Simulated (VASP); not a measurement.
# BaTiO3 (P4/mmm) in VASP: notebook

The runs below take BaTiO3 through single point, with r2SCAN.

All numbers are computed with VASP 6.6.1; they aren't measurements. Logs are shortened: lines on timing, memory, paths and dates and some standing lists are left out, and cuts for length are marked.

## Step 1: The cell of the first run

Symmetry: P4/mmm, No. 123, tetragonal system. Conventional cell: a = 4.034 Å, b = 4.034 Å, c = 3.970 Å, α = 90.00°, β = 90.00°, γ = 90.00°. Ba (site symmetry 4/mmm) has 12 O at 2.83 to 2.85 Å and 8 Ti at 3.48 Å within 3.7 Å. Within 2.6 Å of Ti (site symmetry 4/mmm) lie 6 O at 1.99 to 2.02 Å. Within 2.7 Å of O (site symmetry mmm) lie 2 Ti at 2.02 Å. O (site symmetry 4/mmm) has 2 Ti at 1.99 Å within 2.6 Å.

## Step 2: Single point, r2SCAN (biaxial strain in the a-b plane: +1.0 %)

File POSCAR:

```
BaTiO3
1.0
    4.0339791706      0.0000000000      0.0000000000
    0.0000000000      4.0339791706      0.0000000000
    0.0000000000      0.0000000000      3.9700745500
Ba Ti O
1 1 3
Direct
    0.5000000000      0.5000000000      0.5000000000
    0.0000000000      0.0000000000      0.0000000000
    0.5000000000      0.0000000000      0.0000000000
    0.0000000000      0.5000000000      0.0000000000
    0.0000000000      0.0000000000      0.5000000000
```

File INCAR.step1:

```
PREC     = Accurate       # precision mode
ENCUT    = 520            # plane-wave cutoff, eV
ISMEAR   = 0              # smearing method
SIGMA    = 0.02           # smearing width, eV
LREAL    = F              # projectors in reciprocal space
LASPH    = T              # aspherical terms in the spheres
NELM     = 60             # most SCF steps
NBANDS   = 28             # bands
GGA      = PE             # functional
ALGO     = Normal         # electronic algorithm
EDIFF    = 1E-4           # SCF threshold, eV
LWAVE    = T              # write WAVECAR
LCHARG   = F              # write CHGCAR
```

File INCAR.step2:

```
PREC     = Accurate       # precision mode
ENCUT    = 520            # plane-wave cutoff, eV
EDIFF    = 1E-6           # SCF threshold, eV
ISMEAR   = 0              # smearing method
SIGMA    = 0.02           # smearing width, eV
LREAL    = F              # projectors in reciprocal space
LASPH    = T              # aspherical terms in the spheres
NELM     = 60             # most SCF steps
ALGO     = Normal         # electronic algorithm
ISIF     = 2              # what is computed and relaxed
LWAVE    = F              # write WAVECAR
LCHARG   = F              # write CHGCAR
METAGGA  = R2SCAN         # meta-GGA
LMIXTAU  = T            
NBANDS   = 28             # bands
ISTART   = 1
```

File KPOINTS:

```
Automatic mesh
0
Gamma
  8 8 8
```

Potentials or basis: VASP PAW PBE potentials, release 64 (Ba_sv, Ti_sv, O).

The run is started by

```
$ cat potpaw_PBE.64/Ba_sv/POTCAR potpaw_PBE.64/Ti_sv/POTCAR potpaw_PBE.64/O/POTCAR > POTCAR
$ cp INCAR.step1 INCAR
$ mpirun -np 1 vasp_std > vasp.out
$ cp INCAR.step2 INCAR
$ mpirun -np 1 vasp_std > vasp.out
```

OUTCAR:

```text
PREC = Accurate
   ENCUT = 520
   EDIFF = 1E-6
   ISMEAR = 0
   LREAL = F
   LASPH = T
   NELM = 60
   ISIF = 2
   METAGGA = R2SCAN
   ISTART = 1

 ion  position               nearest neighbor table
   1  0.500  0.500  0.500-   3 2.83   4 2.83   3 2.83   4 2.83   3 2.83   3 2.83   4 2.83   4 2.83
                             5 2.85   5 2.85   5 2.85   5 2.85   2 3.48   2 3.48   2 3.48   2 3.48
   2  0.000  0.000  0.000-   5 1.99   5 1.99   3 2.02   4 2.02   4 2.02   3 2.02   1 3.48   1 3.48
                             1 3.48   1 3.48   1 3.48   1 3.48   1 3.48   1 3.48
   3  0.500  0.000  0.000-   2 2.02   2 2.02   1 2.83   1 2.83   1 2.83   1 2.83
   4  0.000  0.500  0.000-   2 2.02   2 2.02   1 2.83   1 2.83   1 2.83   1 2.83
   5  0.000  0.000  0.500-   2 1.99   2 1.99   1 2.85   1 2.85   1 2.85   1 2.85

  LATTYP: Found a simple tetragonal cell.
 ALAT       =     4.0339791706
 C/A-ratio  =     0.9841584158

  Lattice vectors:

 A1 = (   4.0339791706,   0.0000000000,   0.0000000000)
 A2 = (   0.0000000000,   4.0339791706,   0.0000000000)
 A3 = (   0.0000000000,   0.0000000000,   3.9700745500)

Analysis of symmetry for initial positions (statically):
=====================================================================
 Subroutine PRICEL returns:
 Original cell was already a primitive cell.

 Routine SETGRP: Setting up the symmetry group for a
 simple tetragonal supercell.

 Subroutine GETGRP returns: Found 16 space group operations
 (whereof 16 operations were pure point group operations)
 out of a pool of 16 trial point group operations.

The static configuration has the point symmetry D_4h.

Analysis of symmetry for dynamics (positions and initial velocities):
=====================================================================
 Subroutine PRICEL returns:
 Original cell was already a primitive cell.

 Routine SETGRP: Setting up the symmetry group for a
 simple tetragonal supercell.

 Subroutine GETGRP returns: Found 16 space group operations
 (whereof 16 operations were pure point group operations)
 out of a pool of 16 trial point group operations.

The dynamic configuration has the point symmetry D_4h.

 Subroutine INISYM returns: Found 16 space group operations
 (whereof 16 operations are pure point group operations),
 and found     1 'primitive' translations

----------------------------------------------------------------------------------------

                                     Primitive cell

[... 97 lines left out ...]
   LREAL  =      F    real-space projection
   EDIFFG = 0.1E-04   stopping-criterion for IOM
   NSW    =      0    number of steps for IOM
   IBRION =     -1    ionic relax: 0-MD 1-quasi-New 2-CG
   NFREE  =      0    steps in history (QN), initial steepest desc. (CG)
   ISIF   =      2    stress and relaxation
   ISYM   =      2    0-nonsym 1-usesym 2-fastsym
   POTIM  = 0.5000    time-step for ionic-motion
   TEBEG  =    0.0;   TEEND  =   0.0 temperature during run
   PSTRESS=    0.0 pullay stress
   NELECT =      40.0000    total number of electrons
   NUPDOWN=      -1.0000    fix difference up-down
   EMIN   =  10.00;   EMAX   =-10.00  energy-range for DOS
   EFERMI =   0.00;   METHOD = LEGACY
   ISMEAR =     0;   SIGMA  =   0.02  broadening in eV -4-tet -1-fermi 0-gaus
   EFERMI_NEDOS =   21; number of points for ismear=-14 and -15
   IALGO  =     38    algorithm
   IMIX   =      4    mixing-type and parameters
     AMIX     =   0.40;   BMIX     =  1.00
     AMIX_MAG =   1.60;   BMIX_MAG =  1.00
  volume/ion in A,a.u.               =      12.92        87.20
  Fermi-wavevector in a.u.,A,eV,Ry     =   1.395317  2.636767 26.489307  1.946909
  Thomas-Fermi vector in A             =   2.518780
   LORBIT       =      0    0 simple, 1 ext, 2 COOP (PROOUT), +10 PAW based schemes
   METAGGA = R2SCAN    functional components
   LHFCALC =     F    Hartree Fock is set to
   AEXX    =    0.0000 exact exchange contribution
   IVDW    =     0    specifies the selected vdW correction
   LEPSILON=     F    determine dielectric tensor
   LRPA    =     F    only Hartree local field effects (RPA)
 non-spin polarized calculation
 Gauss-broadening in eV      SIGMA  =   0.02
  energy-cutoff  :      520.00
  volume of cell :       64.60
 maximum number of plane-waves:      1767
   NGX = 15   NGY = 15   NGZ = 15

 number of electron      39.9999980 magnetization

 Free energy of the ion-electron system (eV)
  ---------------------------------------------------
  ext. energy  EPLUGINS =         0.00000000
  ---------------------------------------------------
  free energy    TOTEN  =       -74.22879635 eV

  energy without entropy =      -74.22879635  energy(sigma->0) =      -74.22879635

 E-fermi :   3.6139     XC(G=0): -11.8764

 val. band max:        3.4864601962   @ k =   0.5000   0.5000   0.5000
 cond. band min:       5.5716008564   @ k =   0.0000   0.0000   0.0000
 fundamental gap:      2.0851406602
 Fermi energy:         3.6139063262

 k-point     1 :       0.0000    0.0000    0.0000
  band No.  band energies     occupation
      1     -55.4424      2.00000
      2     -30.6019      2.00000
      3     -30.5933      2.00000
      4     -30.5933      2.00000
      5     -22.0150      2.00000
      6     -14.3809      2.00000
[... 733 lines left out ...]
     27      12.0171      0.00000
     28      12.9431      0.00000

 [... further k-points ...]

------------------------ aborting loop because EDIFF is reached ----------------------------------------

  FORCE on cell =-STRESS in cart. coord.  units (eV):
  Direction    XX          YY          ZZ          XY          YZ          ZX
  --------------------------------------------------------------------------------------
  -------------------------------------------------------------------------------------
  Total       -0.6268062     -0.6268062      0.6586390      0.0000000      0.0000000      0.0000000
  in kB      -15.5445407    -15.5445407     16.3339823      0.0000000      0.0000000      0.0000000
  external PRESSURE =      -4.9183663 kB  Pullay stress =       0.0000000 kB

 VOLUME and BASIS-vectors are now :
 -----------------------------------------------------------------------------
  energy-cutoff  :      520.00
  volume of cell :       64.60
      direct lattice vectors                 reciprocal lattice vectors
     4.033979171  0.000000000  0.000000000     0.247894190  0.000000000  0.000000000
     0.000000000  4.033979171  0.000000000     0.000000000  0.247894190  0.000000000
     0.000000000  0.000000000  3.970074550     0.000000000  0.000000000  0.251884439

 POSITION                                       TOTAL-FORCE (eV/Angst)
 -----------------------------------------------------------------------------------
      2.01699      2.01699      1.98504         0.000000      0.000000      0.000000
      0.00000      0.00000      0.00000         0.000000      0.000000      0.000000
      2.01699      0.00000      0.00000         0.000000      0.000000      0.000000
      0.00000      2.01699      0.00000         0.000000      0.000000      0.000000
      0.00000      0.00000      1.98504         0.000000      0.000000      0.000000
 -----------------------------------------------------------------------------------
    total drift:                                0.000000     -0.000000      0.000000

  FREE ENERGIE OF THE ION-ELECTRON SYSTEM (eV)
  ---------------------------------------------------
  free  energy   TOTEN  =       -74.2287963526 eV

  energy  without entropy=      -74.2287963526  energy(sigma->0) =      -74.22879635
```

It took 8.9 min on 1 thread of Intel Xeon Platinum 8259CL at 2.50GHz (Skylake/Cascade Lake), shared host; peak memory 0.27 GiB.

What came out:

| Quantity | Value |
| --- | --- |
| Free energy | -74.2288 eV |
| Pressure | -0.5 GPa |
| Band gap on the k mesh | 2.09 eV (least direct gap 2.25 eV) |

Caveat: the cell differs from its parent crystal (biaxial strain in the a-b plane: +1.0 %); the PAW data sets were made with another functional, which shifts forces and pressure a little; spin-orbit coupling is left out, which moves the levels of the heavy elements.

## Step 3: Single point, r2SCAN (biaxial strain in the a-b plane: +2.0 %, then relaxed in part)

Edit POSCAR of step 2 so:

```diff
@@ -2,5 +2,5 @@
 1.0
-    4.0339791706      0.0000000000      0.0000000000
-    0.0000000000      4.0339791706      0.0000000000
-    0.0000000000      0.0000000000      3.9700745500
+    4.0739195584      0.0000000000      0.0000000000
+    0.0000000000      4.0739195584      0.0000000000
+    0.0000000000      0.0000000000      3.9399201441
 Ba Ti O
```

File INCAR.step1:

```
SYSTEM = BaTiO3
PREC     = Accurate       ! precision mode
ENCUT    = 520            ! plane-wave cutoff, eV
ISMEAR   = 0              ! smearing method
SIGMA    = 0.02           ! smearing width, eV
LREAL    = .FALSE.        ! projectors in reciprocal space
LASPH    = .TRUE.         ! aspherical terms in the spheres
NELM     = 100            ! most SCF steps
NBANDS   = 28             ! bands
GGA      = PE             ! functional
ALGO     = Normal         ! electronic algorithm
EDIFF    = 1E-4           ! SCF threshold, eV
LWAVE    = .TRUE.         ! write WAVECAR
LCHARG   = .FALSE.        ! write CHGCAR
```

File INCAR.step2:

```
SYSTEM = BaTiO3
PREC     = Accurate       ! precision mode
ENCUT    = 520            ! plane-wave cutoff, eV
EDIFF    = 1E-6           ! SCF threshold, eV
ISMEAR   = 0              ! smearing method
SIGMA    = 0.02           ! smearing width, eV
LREAL    = .FALSE.        ! projectors in reciprocal space
LASPH    = .TRUE.         ! aspherical terms in the spheres
NELM     = 100            ! most SCF steps
ALGO     = Normal         ! electronic algorithm
ISIF     = 2              ! what is computed and relaxed
LWAVE    = .FALSE.        ! write WAVECAR
LCHARG   = .TRUE.         ! write CHGCAR
METAGGA  = R2SCAN         ! meta-GGA
LMIXTAU  = .TRUE.       
LELF     = .TRUE.         ! ELF
LVHAR    = .TRUE.       
NBANDS   = 28             ! bands
ISTART   = 1
```

File KPOINTS:

```
regular mesh
0
G
  8 8 8
  0 0 0
```

Potentials or basis: VASP PAW PBE potentials, release 64 (Ba_sv, Ti_sv, O).

The run is started by

```
$ cat potpaw_PBE.64/Ba_sv/POTCAR potpaw_PBE.64/Ti_sv/POTCAR potpaw_PBE.64/O/POTCAR > POTCAR
$ cp INCAR.step1 INCAR
$ mpirun -np 1 vasp_std > vasp.out
$ cp INCAR.step2 INCAR
$ mpirun -np 1 vasp_std > vasp.out
```

It took 8.5 min on 1 thread of Intel Xeon Platinum 8259CL at 2.50GHz (Skylake/Cascade Lake), shared host; peak memory 0.27 GiB.

Results (log left out):

| Property | Result |
| --- | --- |
| Free energy | -74.1999 eV |
| Pressure | -2.4 GPa |
| Band gap on the k mesh | 2.02 eV (least direct gap 2.20 eV) |

Stress tensor (GPa, compression positive):
```
-4.53  0.00  0.00
 0.00 -4.53  0.00
 0.00  0.00  1.95
```

Levels at points of the mesh, in eV from the valence-band top:
```csv
k point,band 17,band 18,band 19,band 20,band 21,band 22,band 23,band 24
"(0.00, 0.00, 0.00)",-1.04,-0.21,-0.21,-0.18,2.02,2.08,2.08,3.89
"(0.50, 0.00, 0.00)",-1.70,-1.70,-0.78,-0.74,2.21,3.62,3.63,4.06
"(0.50, 0.50, 0.00)",-1.84,-1.12,-1.12,-0.18,3.64,3.64,4.04,5.10
"(0.00, 0.00, 0.50)",-1.90,-1.88,-0.79,-0.79,2.19,3.90,3.91,3.91
"(0.50, 0.00, 0.50)",-1.80,-0.84,-0.83,-0.10,3.63,3.92,4.24,4.78
"(0.50, 0.50, 0.50)",-2.24,-0.07,0.00,0.00,4.28,4.46,4.46,7.18
```

Caveat: the cell differs from its parent crystal (biaxial strain in the a-b plane: +2.0 %, then relaxed in part); the stress differs along the axes, from -5 to 2 GPa; the PAW data sets were made with another functional, which shifts forces and pressure a little; spin-orbit coupling is left out, which moves the levels of the heavy elements. A k mesh can miss the band edges.

## Step 4: Single point, r2SCAN

This run uses another cell than the first one, of 13.08 Å³/atom.

POSCAR is that of step 3.

File INCAR.step1:

```
PREC     = Accurate       # precision mode
ENCUT    = 520            # plane-wave cutoff, eV
ISMEAR   = 0              # smearing method
SIGMA    = 0.02           # smearing width, eV
LREAL    = F              # projectors in reciprocal space
LASPH    = T              # aspherical terms in the spheres
NELM     = 80             # most SCF steps
NBANDS   = 28             # bands
GGA      = PE             # functional
ALGO     = Normal         # electronic algorithm
EDIFF    = 1E-4           # SCF threshold, eV
LWAVE    = T              # write WAVECAR
LCHARG   = F              # write CHGCAR
```

File INCAR.step2:

```
PREC     = Accurate       # precision mode
ENCUT    = 520            # plane-wave cutoff, eV
EDIFF    = 1E-6           # SCF threshold, eV
ISMEAR   = 0              # smearing method
SIGMA    = 0.02           # smearing width, eV
LREAL    = F              # projectors in reciprocal space
LASPH    = T              # aspherical terms in the spheres
NELM     = 80             # most SCF steps
ALGO     = Normal         # electronic algorithm
ISIF     = 2              # what is computed and relaxed
LWAVE    = F              # write WAVECAR
LCHARG   = F              # write CHGCAR
METAGGA  = R2SCAN         # meta-GGA
LMIXTAU  = T            
NBANDS   = 28             # bands
ISTART   = 1
```

File KPOINTS:

```
Automatic mesh
0
Gamma
  8 8 8
```

The run is started by

```
$ cat potpaw_PBE.64/Ba_sv/POTCAR potpaw_PBE.64/Ti_sv/POTCAR potpaw_PBE.64/O/POTCAR > POTCAR
$ cp INCAR.step1 INCAR
$ mpirun -np 1 vasp_std > vasp.out
$ cp INCAR.step2 INCAR
$ mpirun -np 1 vasp_std > vasp.out
```

Wall time 8.8 min (1 thread of Intel Xeon Platinum 8259CL at 2.50GHz (Skylake/Cascade Lake), shared host); peak memory 0.27 GiB.

The run converged. Its results:

| Item | Value |
| --- | --- |
| Free energy | -74.1999 eV |
| Pressure | -2.4 GPa |
| Band gap on the k mesh | 2.02 eV (least direct gap 2.20 eV) |

Stress tensor (GPa, compression positive):
```
-4.53  0.00  0.00
 0.00 -4.53  0.00
 0.00  0.00  1.95
```

Levels at points of the mesh, in eV from the valence-band top:
```csv
k point,band 18,band 19,band 20,band 21,band 22,band 23
"(0.00, 0.00, 0.00)",-0.21,-0.21,-0.18,2.02,2.08,2.08
"(0.50, 0.00, 0.00)",-1.70,-0.78,-0.74,2.21,3.62,3.63
"(0.50, 0.50, 0.00)",-1.12,-1.12,-0.18,3.64,3.64,4.04
"(0.00, 0.00, 0.50)",-1.88,-0.79,-0.79,2.19,3.90,3.91
"(0.50, 0.00, 0.50)",-0.84,-0.83,-0.10,3.63,3.92,4.24
"(0.50, 0.50, 0.50)",-0.07,0.00,0.00,4.28,4.46,4.46
```

Caveat: the stress differs along the axes, from -5 to 2 GPa; the PAW data sets were made with another functional, which shifts forces and pressure a little; spin-orbit coupling is left out, which moves the levels of the heavy elements.

[end of part 1 of 2]
